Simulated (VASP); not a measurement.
Write the native input for VASP 6.6.1 that does the following.

```
Task                   : single point
Functional             : PBE
Potentials or basis    : VASP PAW PBE potentials, release 64 (Ir, Ba_sv, In_d)
Cutoff                 : 400 eV
k mesh                 : 2 × 2 × 2
Occupations            : methfessel-paxton, width 0.15 eV
Spin                   : no spin polarisation
Dipole correction      : no
Further INCAR settings : ALGO = Normal; EDIFF = 1e-06; NBANDS = 158
```

The structure of Ba2In18Ir3 (a cell with a defect) lies in POSCAR:

```
Ba2In18Ir3
1.0
    4.4468710000      7.7022050000      0.0000000000
   -4.4468710000      7.7022050000      0.0000000000
    0.0000000000      0.0000000000      8.5767540000
Ir Ba In
3 2 18
Direct
    0.6591809138      0.6707139670      0.4203516855
    0.3390570670      0.3307611214     -0.0002179146
    0.3293047186      0.3355394396      0.5020771261
   -0.0306252006      0.0140489085     -0.0104969782
    0.0336319593     -0.0149435447      0.5062852450
    0.3831894668      0.8087403767      0.2048216610
    0.2110696441      0.2077162750      0.2379256768
    0.8150933272      0.3733083058      0.2481421293
    0.5812444169      0.2097589387      0.2647492280
    0.8156577374      0.8130293724      0.2515989149
    0.2113574928      0.5814026324      0.2397942159
   -0.0334846152      0.5191077582      0.0066384089
    0.5417785278      0.4842306475      0.0060209259
    0.5440179000     -0.0265646512      0.0062489842
    0.4069667140      0.7969211337      0.7919506611
    0.2081757616      0.2121695811      0.7636935838
    0.7899746475      0.4198773364      0.7376822280
    0.5801194056      0.2100009560      0.7414126603
    0.7895920781      0.7908023673      0.7339829264
    0.2081347030      0.5797969347      0.7621354186
   -0.0104569542      0.5030913362      0.4932115343
    0.4765935189      0.5319337795      0.5016397812
    0.4744853931     -0.0076754341      0.5008883314
```

One way to write it, as run:

INCAR

```
ALGO = Normal
EDIFF = 1E-6
ENCUT = 400
GGA = PE
GGA_COMPAT = F
ISIF = 2
ISMEAR = 1
LASPH = T
LCHARG = T
LELF = T
LREAL = F
LVHAR = T
LWAVE = F
NBANDS = 158
NELM = 120
PREC = Accurate
SIGMA = 0.15
```

KPOINTS

```
k-points
0
Gamma
  2 2 2
```

Potentials or basis: VASP PAW PBE potentials, release 64 (Ir, Ba_sv, In_d).

Command:

```bash
$ cat potpaw_PBE.64/Ir/POTCAR potpaw_PBE.64/Ba_sv/POTCAR potpaw_PBE.64/In_d/POTCAR > POTCAR
$ mpirun -np 1 vasp_std > vasp.out
```

It gave:

```
Pressure               : 1.9 GPa
Largest force          : 0.831 eV/Å
Band gap on the k mesh : zero (an odd number of electrons rules out a gap without spin polarisation)
```

Caveat: the k points lie up to 0.41 Å⁻¹ apart, too coarse for converged energies and pressures of a metal; spin-orbit coupling is left out, which moves the levels of the heavy elements.

It took 36 min on 1 thread of Intel Xeon 8259CL, with other jobs on the host, peak memory 0.7 GiB.
